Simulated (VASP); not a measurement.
A run of VASP 6.6.1 is set up as follows.

INCAR

```
SYSTEM = CoO
ALGO = Normal
EDIFF = 1E-6
EDIFFG = -0.01
ENCUT = 600
GGA = PE
IBRION = 2
ISIF = 3
ISMEAR = 0
LASPH = .TRUE.
LCHARG = .FALSE.
LREAL = .FALSE.
LWAVE = .FALSE.
NELM = 60
NSW = 80
PREC = Accurate
SIGMA = 0.1
```

The input KPOINTS:

```
k-points
0
G
  16 16 16
  0 0 0
```

File POSCAR:

```
CoO
1.0
    2.6161540276      0.0000000000      0.0000000000
    0.0000000000      2.6161540276      0.0000000000
    0.0000000000      0.0000000000      2.6161540276
Co O
1 1
Direct
    0.0000000000      0.0000000000      0.0000000000
    0.5000000000      0.5000000000      0.5000000000
```

Potentials or basis: VASP PAW PBE potentials, release 64 (Co, O).

Command:

```sh
$ cat potpaw_PBE.64/Co/POTCAR potpaw_PBE.64/O/POTCAR > POTCAR
$ mpirun -np 1 vasp_std > vasp.out
```

Task: What does it give for the relaxed volume?

Result: 8.32 Å³/atom.

Task: Predict the space group after relaxing (to 0.1 Å).

Result: Pm-3m (No. 221).

Task: Estimate the relaxed cell.

Result: a = 2.553 Å, b = 2.553 Å, c = 2.553 Å, α = 90.00°, β = 90.00°, γ = 90.00°.

Task: Predict the band gap on the k mesh.

Result: Zero (an odd number of electrons rules out a gap without spin polarisation).

The path:
```
step  energy change (eV)  largest force (eV/Å)  pressure (GPa)  volume (Å³)
   1              0.0000                0.0000          -14.37        17.91
   2             -0.0342                0.0000           12.07        15.90
   3             -0.0609                0.0000            0.03        16.65
```

Caveat: an odd number of electrons without spin polarisation forces a metal; a magnetic or distorted state may lie lower; the run has no spin polarisation; semilocal functionals often make such compounds metallic where correlation or magnetic order opens a gap, which also shifts bond lengths. Spin polarisation is off, so any magnetic state and its effect on volume and gap are missing.

Timing: the PBE cell relaxation behind this (2 atoms in its input) took 54 s of wall time on one MPI rank of AMD EPYC 9R45 (Zen 5). The host was shared with other jobs, which can slow a run.
